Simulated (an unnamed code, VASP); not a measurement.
## HfNb3F in VASP and in the unnamed code

```
Hf Nb F
1.0
     6.54064    0.00000    0.00000
    -3.27032    5.66436    0.00000
     0.00000    0.00000    4.65735
Hf Nb F
1 3 1
Cartesian
  0.0000 3.7762 0.0000
  1.3250 3.0112 2.3287
  0.0000 5.3062 2.3287
  -1.3250 3.0112 2.3287
  3.2703 1.8881 2.3287
```

Alike in both runs: functional PBE; k mesh 6 × 6 × 4; occupations gaussian, width 0.1 eV; no spin polarisation.

The unnamed code relaxed the structure, and its values are those at the end. VASP's run is a single point on that final structure, the one shown.

|  | VASP | unnamed code |
| --- | --- | --- |
| version | VASP 6.6.1 | unnamed code |
| potentials or method | VASP PAW PBE potentials, release 64 (Hf_pv, Nb_sv, F) | scalar-relativistic, plane waves, PAW |
| plane-wave cutoff (eV) | 600 | 420 |
| valence electrons in the cell | 56 | 72 |

```csv
,VASP,unnamed code,unnamed code less VASP
gap on the k mesh at the Fermi level (eV),none,none,-
pressure (GPa),0.0,0.1,+0.17
rms of the force components (eV/Å),0.018,0.001,-0.0169
```

A gap of «none» marks a metal or a gap that the smearing closes. VASP's potentials hold 56 valence electrons a cell and the unnamed code's 72, so a difference there can come from the potentials and not from the codes.

Spin-orbit coupling is off throughout.

Run times:

|  | VASP | unnamed code |
| --- | --- | --- |
| wall time | not given | 254 s |
| run on | 1 core | 1 thread |
| processor | Intel Xeon Platinum 8488C (Sapphire Rapids) | Intel Xeon Platinum 8259CL (Skylake/Cascade Lake) |
| launch command | `mpirun -np 1 vasp_std > vasp.out` | `dft run input.yaml --threads 1 --pin off --max-ram 2560MiB --backend cpu --events-out ev --progress --plain --runs-dir out` |

Each time is that of a single run on a shared host, so it is rough. The unnamed code's time covers its whole relaxation, of 25 steps. The unnamed code was a development build. These times show the scale of the cost.
